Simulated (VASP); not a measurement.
## Sn: single point with LDA

Crystal: Sn.

```
Sn
1.0
    -1.89465    1.89465    1.89465
     1.89465   -1.89465    1.89465
     1.89465    1.89465   -1.89465
Sn
1
Cartesian
  0.0000 0.0000 0.0000
```

This isn't the form of Sn at room conditions, which is tetragonal (white tin).

```
Program             : VASP 6.6.1
Task                : single point
Functional          : LDA
Potentials or basis : VASP PAW LDA potentials, release 64 (Sn_d)
Cutoff              : 500 eV
k mesh              : 12 × 12 × 12
Occupations         : methfessel-paxton, width 0.1 eV
Spin                : no spin polarisation
```

```yaml
Pressure: -3.6 GPa
Band_gap_on_the_k_mesh: zero (bands 7 and 8 overlap by 10.25 eV)
```

Levels at points of the mesh, in eV from the Fermi level:
| k point | band 4 | band 5 | band 6 | band 7 | band 8 | band 9 | band 10 | band 11 |
| --- | --- | --- | --- | --- | --- | --- | --- | --- |
| (0.00, 0.00, 0.00) | -21.32 | -21.32 | -11.10 | 7.82 | 7.82 | 7.82 | 12.21 | 12.21 |
| (0.50, 0.00, 0.00) | -21.33 | -21.24 | -6.48 | -4.39 | 3.53 | 5.39 | 8.02 | 8.35 |
| (0.50, 0.50, 0.50) | -21.26 | -21.26 | -2.62 | -0.49 | -0.49 | -0.49 | 3.96 | 3.96 |

It took 11 s on 1 thread of Intel Xeon 8481C (shared host), peak memory 0.14 GiB.

Caveat: the cell stands under tension; spin-orbit coupling is left out, which moves the levels of the heavy elements.
